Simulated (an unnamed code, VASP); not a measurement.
## Two plane-wave programs on BaNa2Te2

```
CELL_PARAMETERS angstrom
-2.38262 2.38262 6.25143
2.38262 -2.38262 6.25143
2.38262 2.38262 -6.25143
ATOMIC_POSITIONS crystal
Na 0.25000 0.75000 0.50000
Na 0.75000 0.25000 0.50000
Ba 0.00000 0.00000 0.00000
Te 0.62600 0.62600 0.00000
Te 0.37400 0.37400 0.00000
```

Alike in both runs: task relaxation of cell and atoms; functional PBE; k mesh 6 × 6 × 6; occupations gaussian, width 0.1 eV; no spin polarisation.

|  | VASP | unnamed code |
| --- | --- | --- |
| version | VASP 6.6.1 | unnamed code |
| potentials or method | VASP PAW PBE potentials, release 64 (Na_pv, Ba_sv, Te) | scalar-relativistic, plane waves, PAW |
| plane-wave cutoff (eV) | 600 | 420 |
| valence electrons in the cell | 36 | 60 |

|  | VASP | unnamed code | unnamed code less VASP |
| --- | --- | --- | --- |
| gap on the k mesh at the Fermi level, each at its own relaxed structure (eV) | 1.64 | 1.70 | +0.054 |
| relaxed volume (Å³/atom) | 34.36 | 34.22 | -0.138 |
| relaxed length of the cell vector where the two differ most in proportion (Å) | 8.657 | 8.672 | +0.0147 |

VASP's potentials hold 36 valence electrons a cell and the unnamed code's 60, so a difference there can come from the potentials and not from the codes.

Neither program's run includes spin-orbit coupling. Noted on VASP's run: the volume moved by over 15 %.

Time and hardware:

|  | VASP | unnamed code |
| --- | --- | --- |
| wall time | not given | 106 s |
| run on | 1 core | 1 thread |
| processor | AMD EPYC 9R45 (Zen 5) | Arm Neoverse V2 |
| launch command | `mpirun -np 1 vasp_std > vasp.out` | `dft run input.yaml --threads 1 --pin off --max-ram 2560MiB --backend cpu --events-out ev --progress --plain --runs-dir out` |

Each run was timed once on a host shared with other jobs, which can slow it. The unnamed code's time covers its whole relaxation, of 12 steps. The unnamed code was a development build. These times show the scale of the cost.
